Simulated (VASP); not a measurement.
# TiO2 (P4_2/nmc) in VASP: notebook

Aim: see how the results for TiO2 move with the level of theory and the settings. Levels: HSE06, PBE0. Tasks: single point.

All numbers are computed with VASP 6.6.1; they aren't measurements. Logs are shortened: lines on timing, memory, paths and dates and some standing lists are left out, and cuts for length are marked.

## 1. The cell of the first run

The structure is tetragonal, space group P4_2/nmc (No. 137). Conventional cell: a = 3.367 Å, b = 3.367 Å, c = 5.205 Å, α = 90.00°, β = 90.00°, γ = 90.00°. Ti (site symmetry -4m2) has 8 O at 1.88 to 2.43 Å within 2.5 Å. O (site symmetry 2mm) has 4 Ti at 1.88 to 2.43 Å and 6 O at 2.55 to 2.60 Å within 2.7 Å.

## 2. Single point, HSE06

File POSCAR:

```
TiO2
1.0
    3.3671606140      0.0000000000      0.0000000000
    0.0000000000      3.3671606140      0.0000000000
    0.0000000000      0.0000000000      5.2051577808
Ti O
2 4
Direct
    0.0000000000      0.0000000000      0.0000000000
    0.5000000000      0.5000000000      0.5000000000
    0.0000000000      0.5000000000      0.3373577416
    0.0000000000      0.5000000000      0.8373577416
    0.5000000000      0.0000000000      0.6626422584
    0.5000000000      0.0000000000      0.1626422584
```

File INCAR.step1:

```
PREC     = Accurate       # precision mode
ENCUT    = 520            # plane-wave cutoff, eV
EDIFF    = 1E-5           # SCF threshold, eV
ISMEAR   = 0              # smearing method
SIGMA    = 0.01           # smearing width, eV
LREAL    = F              # projectors in reciprocal space
LASPH    = T              # aspherical terms in the spheres
NELM     = 60             # most SCF steps
ALGO     = Normal         # electronic algorithm
ISIF     = 2              # what is computed and relaxed
LWAVE    = T              # write WAVECAR
LCHARG   = F              # write CHGCAR
NBANDS   = 33             # bands
GGA      = PE             # functional
KPAR     = 2
```

File INCAR.step2:

```
PREC     = Accurate       # precision mode
ENCUT    = 520            # plane-wave cutoff, eV
EDIFF    = 1E-6           # SCF threshold, eV
ISMEAR   = 0              # smearing method
SIGMA    = 0.01           # smearing width, eV
LREAL    = F              # projectors in reciprocal space
LASPH    = T              # aspherical terms in the spheres
NELM     = 60             # most SCF steps
ALGO     = Normal         # electronic algorithm
ISIF     = 2              # what is computed and relaxed
LWAVE    = F              # write WAVECAR
LCHARG   = F              # write CHGCAR
GGA      = PE             # functional
LHFCALC  = T              # exact exchange
HFSCREEN = 0.2079         # screening, 1/A
PRECFOCK = Fast         
NBANDS   = 33             # bands
ISTART   = 1            
KPAR     = 2
```

File KPOINTS:

```
regular mesh
0
Gamma
  4 4 4
```

Potentials or basis: VASP PAW PBE potentials, release 64 (Ti_sv, O).

On the command line:

```
cat potpaw_PBE.64/Ti_sv/POTCAR potpaw_PBE.64/O/POTCAR > POTCAR
cp INCAR.step1 INCAR
mpirun -np 2 vasp_std > vasp.out
cp INCAR.step2 INCAR
mpirun -np 2 vasp_std > vasp.out
```

OUTCAR:

```text
PREC = Accurate
   ENCUT = 520
   EDIFF = 1E-6
   ISMEAR = 0
   LREAL = F
   LASPH = T
   NELM = 60
   ISIF = 2
   GGA = PE
   LHFCALC = T
   HFSCREEN = 0.2079
   PRECFOCK = Fast
   ISTART = 1

 ion  position               nearest neighbor table
   1  0.000  0.000  0.000-   4 1.88   6 1.88   4 1.88   6 1.88   3 2.43   5 2.43   5 2.43   3 2.43

   2  0.500  0.500  0.500-   3 1.88   5 1.88   5 1.88   3 1.88   4 2.43   6 2.43   6 2.43   4 2.43

   3  0.000  0.500  0.337-   2 1.88   2 1.88   1 2.43   1 2.43
   4  0.000  0.500  0.837-   1 1.88   1 1.88   2 2.43   2 2.43
   5  0.500  0.000  0.663-   2 1.88   2 1.88   1 2.43   1 2.43
   6  0.500  0.000  0.163-   1 1.88   1 1.88   2 2.43   2 2.43

  LATTYP: Found a simple tetragonal cell.
 ALAT       =     3.3671606140
 C/A-ratio  =     1.5458596656

  Lattice vectors:

 A1 = (   3.3671606140,   0.0000000000,   0.0000000000)
 A2 = (   0.0000000000,   3.3671606140,   0.0000000000)
 A3 = (   0.0000000000,   0.0000000000,   5.2051577808)

Analysis of symmetry for initial positions (statically):
=====================================================================
 Subroutine PRICEL returns:
 Original cell was already a primitive cell.

 Routine SETGRP: Setting up the symmetry group for a
 simple tetragonal supercell.

 Subroutine GETGRP returns: Found 16 space group operations
 (whereof  8 operations were pure point group operations)
 out of a pool of 16 trial point group operations.

The static configuration has the point symmetry D_2d.
 The point group associated with its full space group is D_4h.

Analysis of symmetry for dynamics (positions and initial velocities):
=====================================================================
 Subroutine PRICEL returns:
 Original cell was already a primitive cell.

 Routine SETGRP: Setting up the symmetry group for a
 simple tetragonal supercell.

 Subroutine GETGRP returns: Found 16 space group operations
 (whereof  8 operations were pure point group operations)
 out of a pool of 16 trial point group operations.

The dynamic configuration has the point symmetry D_2d.
 The point group associated with its full space group is D_4h.

 Subroutine INISYM returns: Found 16 space group operations
 (whereof  8 operations are pure point group operations),
 and found     1 'primitive' translations

----------------------------------------------------------------------------------------

                                     Primitive cell

  volume of cell :      59.0149

  direct lattice vectors                    reciprocal lattice vectors
     3.367160614  0.000000000  0.000000000     0.296986130  0.000000000  0.000000000
     0.000000000  3.367160614  0.000000000     0.000000000  0.296986130  0.000000000
     0.000000000  0.000000000  5.205157781     0.000000000  0.000000000  0.192117135

  length of vectors
     3.367160614  3.367160614  5.205157781     0.296986130  0.296986130  0.192117135

  position of ions in fractional coordinates (direct lattice)
     0.000000000  0.000000000  0.000000000
     0.500000000  0.500000000  0.500000000
     0.000000000  0.500000000  0.337357742
     0.000000000  0.500000000  0.837357742
     0.500000000  0.000000000  0.662642258
     0.500000000  0.000000000  0.162642258

  ion indices of the primitive-cell ions
   primitive index   ion index
                 1           1
                 2           2
                 3           3
                 4           4
                 5           5
                 6           6

----------------------------------------------------------------------------------------

 KPOINTS: regular mesh

Automatic generation of k-mesh.
 Grid dimensions read from file:
 generate k-points for:    4    4    4

 Generating k-lattice:

  Cartesian coordinates                     Fractional coordinates (reciprocal lattice)
     0.074246533  0.000000000  0.000000000     0.250000000  0.000000000  0.000000000
     0.000000000  0.074246533  0.000000000     0.000000000  0.250000000  0.000000000
     0.000000000  0.000000000  0.048029284     0.000000000  0.000000000  0.250000000

  Length of vectors
     0.074246533  0.074246533  0.048029284

  Shift w.r.t. Gamma in fractional coordinates (k-lattice)
     0.000000000  0.000000000  0.000000000

 Subroutine IBZKPT returns following result:
 ===========================================

 Found     18 irreducible k-points:

 Following reciprocal coordinates:
            Coordinates               Weight
  0.000000  0.000000  0.000000      1.000000
  0.250000  0.000000  0.000000      4.000000
  0.500000  0.000000  0.000000      2.000000
  0.250000  0.250000  0.000000      4.000000
  0.500000  0.250000  0.000000      4.000000
  0.500000  0.500000  0.000000      1.000000
[... 10 lines left out ...]
  0.500000  0.250000  0.500000      4.000000
  0.500000  0.500000  0.500000      1.000000
   k-points           NKPTS =     18   k-points in BZ     NKDIM =     64   number of bands    NBANDS=     33
   number of dos      NEDOS =    301   number of ions     NIONS =      6
   total plane-waves  NPLWV =  31360
   dimension x,y,z NGX =    28 NGY =   28 NGZ =   40
   dimension x,y,z NGXF=    56 NGYF=   56 NGZF=   80
   ions per type =               2   4
   NGX,Y,Z   is equivalent  to a cutoff of  13.82, 13.82, 12.78 a.u.
   NGXF,Y,Z  is equivalent  to a cutoff of  27.65, 27.65, 25.55 a.u.
 SYSTEM =  unknown system
   PREC   = accura    normal or accurate (medium, high low for compatibility)
   ISTART =      1    job   : 0-new  1-cont  2-samecut
   ICHARG =      0    charge: 1-file 2-atom 10-const
   ISPIN  =      1    spin polarized calculation?
   LNONCOLLINEAR =      F non collinear calculations
   LSORBIT =      F    spin-orbit coupling
   LASPH  =      T    aspherical Exc in radial PAW
   ENCUT  =  520.0 eV  38.22 Ry    6.18 a.u.   6.26  6.26  9.68*2*pi/ulx,y,z
   NELM   =     60;   NELMIN=  2; NELMDL=  0     # of ELM steps
   EDIFF  = 0.1E-05   stopping-criterion for ELM
   LREAL  =      F    real-space projection
   EDIFFG = 0.1E-04   stopping-criterion for IOM
   NSW    =      0    number of steps for IOM
   IBRION =     -1    ionic relax: 0-MD 1-quasi-New 2-CG
   NFREE  =      0    steps in history (QN), initial steepest desc. (CG)
   ISIF   =      2    stress and relaxation
   ISYM   =      3    0-nonsym 1-usesym 2-fastsym
   POTIM  = 0.5000    time-step for ionic-motion
   TEBEG  =    0.0;   TEEND  =   0.0 temperature during run
   PSTRESS=    0.0 pullay stress
   NELECT =      48.0000    total number of electrons
   NUPDOWN=      -1.0000    fix difference up-down
   EMIN   =  10.00;   EMAX   =-10.00  energy-range for DOS
   EFERMI =   0.00;   METHOD = LEGACY
   ISMEAR =     0;   SIGMA  =   0.01  broadening in eV -4-tet -1-fermi 0-gaus
   EFERMI_NEDOS =   21; number of points for ismear=-14 and -15
   IALGO  =     38    algorithm
   IMIX   =      1    mixing-type and parameters
     AMIX     =   0.40;   BMIX     =  1.00
     AMIX_MAG =   1.60;   BMIX_MAG =  1.00
  volume/ion in A,a.u.               =       9.84        66.38
  Fermi-wavevector in a.u.,A,eV,Ry     =   1.528157  2.887799 31.773205  2.335265
  Thomas-Fermi vector in A             =   2.635955
   LORBIT       =      0    0 simple, 1 ext, 2 COOP (PROOUT), +10 PAW based schemes
   GGA     = PE    functional components
   LHFCALC =     T    Hartree Fock is set to
   PRECFOCK=fast      Normal, Fast or Accurate (Low or Medium for compatibility)
   ENCUT4O =  -1.0   cutoff for four orbital integrals eV
   NKREDX  =     1    reduce k-point grid by
   NKREDY  =     1    reduce k-point grid by
   NKREDZ  =     1    reduce k-point grid by
   AEXX    =    0.2500 exact exchange contribution
   HFSCREEN=    0.2079 screening length (either q_TF or 0.3 A-1)
   HFSCREENC=   0.2079 screening length for correlation (either q_TF or 0.3 A-1)
   ENCUTFOCK=  -1.0 apply spherical cutoff to Coloumb kernel
   IVDW    =     0    specifies the selected vdW correction
   LEPSILON=     F    determine dielectric tensor
   LRPA    =     F    only Hartree local field effects (RPA)
 non-spin polarized calculation
 Gauss-broadening in eV      SIGMA  =   0.01
  energy-cutoff  :      520.00
  volume of cell :       59.01
 maximum number of plane-waves:      1624
 NGX is ok and might be reduce to    28

 number of electron      48.0000023 magnetization

 Free energy of the ion-electron system (eV)
  ---------------------------------------------------
  ext. energy  EPLUGINS =         0.00000000
  ---------------------------------------------------
  free energy    TOTEN  =       -65.48955918 eV

  energy without entropy =      -65.48955918  energy(sigma->0) =      -65.48955918

 E-fermi :   4.5192     XC(G=0):  -9.6878

 val. band max:        4.4217186897   @ k =   0.0000   0.0000   0.5000
 cond. band min:       8.4613644659   @ k =   0.0000   0.0000   0.0000
 fundamental gap:      4.0396457762
 Fermi energy:         4.5192104868

 k-point     1 :       0.0000    0.0000    0.0000
  band No.  band energies     occupation
      1     -56.3675      2.00000
      2     -56.3492      2.00000
      3     -31.1010      2.00000
      4     -30.9086      2.00000
      5     -30.8857      2.00000
      6     -30.8857      2.00000
[... 25 lines left out ...]
     32      12.5886      0.00000
     33      12.5886      0.00000

 k-point     2 :       0.2500    0.0000    0.0000
  band No.  band energies     occupation
      1     -56.3597      2.00000
      2     -56.3467      2.00000
      3     -31.0659      2.00000
      4     -30.9904      2.00000
      5     -30.9487      2.00000
      6     -30.9195      2.00000
[... 25 lines left out ...]
     32      11.6146      0.00000
     33      12.3967      0.00000

 k-point     3 :       0.5000    0.0000    0.0000
  band No.  band energies     occupation
      1     -56.3481      2.00000
      2     -56.3481      2.00000
      3     -31.0764      2.00000
      4     -31.0764      2.00000
      5     -30.9788      2.00000
      6     -30.9788      2.00000
[... 25 lines left out ...]
     32      11.8562      0.00000
     33      12.2438      0.00000

 k-point     4 :       0.2500    0.2500    0.0000
  band No.  band energies     occupation
      1     -56.3526      2.00000
      2     -56.3435      2.00000
      3     -31.0376      2.00000
      4     -31.0114      2.00000
      5     -30.9828      2.00000
      6     -30.9465      2.00000
[... 457 lines left out ...]
     32      11.1575      0.00000
     33      12.5430      0.00000

 k-point    17 :       0.5000    0.2500    0.5000
  band No.  band energies     occupation
      1     -56.3429      2.00000
      2     -56.3429      2.00000
      3     -31.0895      2.00000
      4     -31.0895      2.00000
      5     -30.9715      2.00000
      6     -30.9715      2.00000
[... 25 lines left out ...]
     32      10.9342      0.00000
     33      12.3166      0.00000

 k-point    18 :       0.5000    0.5000    0.5000
  band No.  band energies     occupation
      1     -56.3378      2.00000
      2     -56.3378      2.00000
      3     -31.0617      2.00000
      4     -31.0617      2.00000
      5     -31.0617      2.00000
      6     -31.0617      2.00000
[... 25 lines left out ...]
     32      10.4892      0.00000
     33      12.0789      0.00000

------------------------ aborting loop because EDIFF is reached ----------------------------------------

  FORCE on cell =-STRESS in cart. coord.  units (eV):
  Direction    XX          YY          ZZ          XY          YZ          ZX
  --------------------------------------------------------------------------------------
  -------------------------------------------------------------------------------------
  Total       -0.9290582     -0.9290582     -0.5245414      0.0000000      0.0000000      0.0000000
  in kB      -25.2227211    -25.2227211    -14.2406154      0.0000000      0.0000000      0.0000000
  external PRESSURE =     -21.5620192 kB  Pullay stress =       0.0000000 kB

 VOLUME and BASIS-vectors are now :
 -----------------------------------------------------------------------------
  energy-cutoff  :      520.00
  volume of cell :       59.01
      direct lattice vectors                 reciprocal lattice vectors
     3.367160614  0.000000000  0.000000000     0.296986130  0.000000000  0.000000000
     0.000000000  3.367160614  0.000000000     0.000000000  0.296986130  0.000000000
     0.000000000  0.000000000  5.205157781     0.000000000  0.000000000  0.192117135

 POSITION                                       TOTAL-FORCE (eV/Angst)
 -----------------------------------------------------------------------------------
      0.00000      0.00000      0.00000        -0.000000      0.000000      0.000000
      1.68358      1.68358      2.60258         0.000000      0.000000      0.000000
      0.00000      1.68358      1.75600         0.000000      0.000000      0.109923
      0.00000      1.68358      4.35858         0.000000      0.000000      0.109923
      1.68358      0.00000      3.44916         0.000000     -0.000000     -0.109923
      1.68358      0.00000      0.84658         0.000000      0.000000     -0.109923
 -----------------------------------------------------------------------------------
    total drift:                                0.000001     -0.000000      0.000000

  FREE ENERGIE OF THE ION-ELECTRON SYSTEM (eV)
  ---------------------------------------------------
  free  energy   TOTEN  =       -65.4895591847 eV

  energy  without entropy=      -65.4895591847  energy(sigma->0) =      -65.48955918
```

Wall time 14 min (2 MPI ranks of AMD EPYC 9R45 (Zen 5), shared host); peak memory 0.27 GiB.

What came out:

- Free energy: -65.4896 eV
- Pressure: -2.2 GPa
- Largest force: 0.110 eV/Å
- Band gap on the k mesh: 4.04 eV (least direct gap 4.08 eV)

Forces in eV/Å, atoms in the order of the input:
```
Ti   0.000  0.000  0.000
Ti   0.000  0.000  0.000
O    0.000  0.000  0.110
O    0.000  0.000  0.110
O    0.000  0.000 -0.110
O    0.000  0.000 -0.110
```

Levels at points of the mesh, in eV from the valence-band top:
| k point | band 21 | band 22 | band 23 | band 24 | band 25 | band 26 | band 27 | band 28 |
| --- | --- | --- | --- | --- | --- | --- | --- | --- |
| (0.00, 0.00, 0.00) | -2.14 | -0.48 | -0.04 | -0.04 | 4.04 | 4.56 | 5.04 | 6.45 |
| (0.50, 0.00, 0.00) | -1.47 | -1.47 | -0.37 | -0.37 | 4.45 | 4.45 | 5.43 | 5.43 |
| (0.50, 0.50, 0.00) | -1.18 | -1.18 | -0.64 | -0.64 | 4.40 | 4.40 | 4.94 | 4.94 |
| (0.00, 0.00, 0.50) | -1.76 | -1.76 | 0.00 | 0.00 | 4.29 | 4.29 | 5.61 | 5.61 |
| (0.50, 0.00, 0.50) | -2.03 | -2.03 | -0.75 | -0.75 | 4.34 | 4.34 | 5.07 | 5.07 |
| (0.50, 0.50, 0.50) | -2.26 | -2.26 | -0.32 | -0.32 | 4.74 | 4.74 | 5.26 | 5.26 |

Caveat: the k points lie up to 0.47 Å⁻¹ apart; the PAW data sets were made with another functional, which shifts forces and pressure a little.

## 3. Single point, PBE0

POSCAR is that of step 2.

INCAR.step1, as its differences from that of step 2:

```diff
@@ -7,3 +7,3 @@
 LASPH    = T              # aspherical terms in the spheres
-NELM     = 60             # most SCF steps
+NELM     = 100            # most SCF steps
 ALGO     = Normal         # electronic algorithm
```

INCAR.step2, as its differences from that of step 2:

```diff
@@ -2,3 +2,3 @@
 ENCUT    = 520            # plane-wave cutoff, eV
-EDIFF    = 1E-6           # SCF threshold, eV
+EDIFF    = 1E-7           # SCF threshold, eV
 ISMEAR   = 0              # smearing method
@@ -7,3 +7,3 @@
 LASPH    = T              # aspherical terms in the spheres
-NELM     = 60             # most SCF steps
+NELM     = 100            # most SCF steps
 ALGO     = Normal         # electronic algorithm
@@ -14,3 +14,3 @@
 LHFCALC  = T              # exact exchange
-HFSCREEN = 0.2079         # screening, 1/A
+AEXX     = 0.25           # exact-exchange fraction
 PRECFOCK = Fast
```

KPOINTS is that of step 2.

Potentials or basis: VASP PAW PBE potentials, release 64 (Ti_sv, O).

On the command line:

```
cat potpaw_PBE.64/Ti_sv/POTCAR potpaw_PBE.64/O/POTCAR > POTCAR
cp INCAR.step1 INCAR
mpirun -np 2 vasp_std > vasp.out
cp INCAR.step2 INCAR
mpirun -np 2 vasp_std > vasp.out
```

Wall time 23 min (2 MPI ranks of AMD EPYC 9R45 (Zen 5), shared host); peak memory 0.18 GiB.

Results (log left out):

```yaml
Free_energy: -69.8094 eV
Pressure: -2.3 GPa
Largest_force: 0.111 eV/Å
Band_gap_on_the_k_mesh: 4.82 eV (least direct gap 4.85 eV)
```

Forces in eV/Å, atoms in the order of the input:
```
Ti   0.000  0.000  0.000
Ti   0.000  0.000  0.000
O    0.000  0.000  0.111
O    0.000  0.000  0.111
O    0.000  0.000 -0.111
O    0.000  0.000 -0.111
```

Stress tensor (GPa, compression positive):
```
-2.65  0.00  0.00
 0.00 -2.65  0.00
 0.00  0.00 -1.58
```

Levels at points of the mesh, in eV from the valence-band top:
```csv
k point,band 22,band 23,band 24,band 25,band 26,band 27
"(0.00, 0.00, 0.00)",-0.49,-0.04,-0.04,4.82,5.35,5.82
"(0.50, 0.00, 0.00)",-1.47,-0.38,-0.38,5.23,5.23,6.22
"(0.50, 0.50, 0.00)",-1.19,-0.63,-0.63,5.18,5.18,5.72
"(0.00, 0.00, 0.50)",-1.77,0.00,0.00,5.08,5.08,6.39
"(0.50, 0.00, 0.50)",-2.03,-0.76,-0.76,5.12,5.12,5.85
"(0.50, 0.50, 0.50)",-2.27,-0.32,-0.32,5.52,5.52,6.05
```

Caveat: the k points lie up to 0.47 Å⁻¹ apart; the PAW data sets were made with another functional, which shifts forces and pressure a little. A k mesh can miss the band edges.
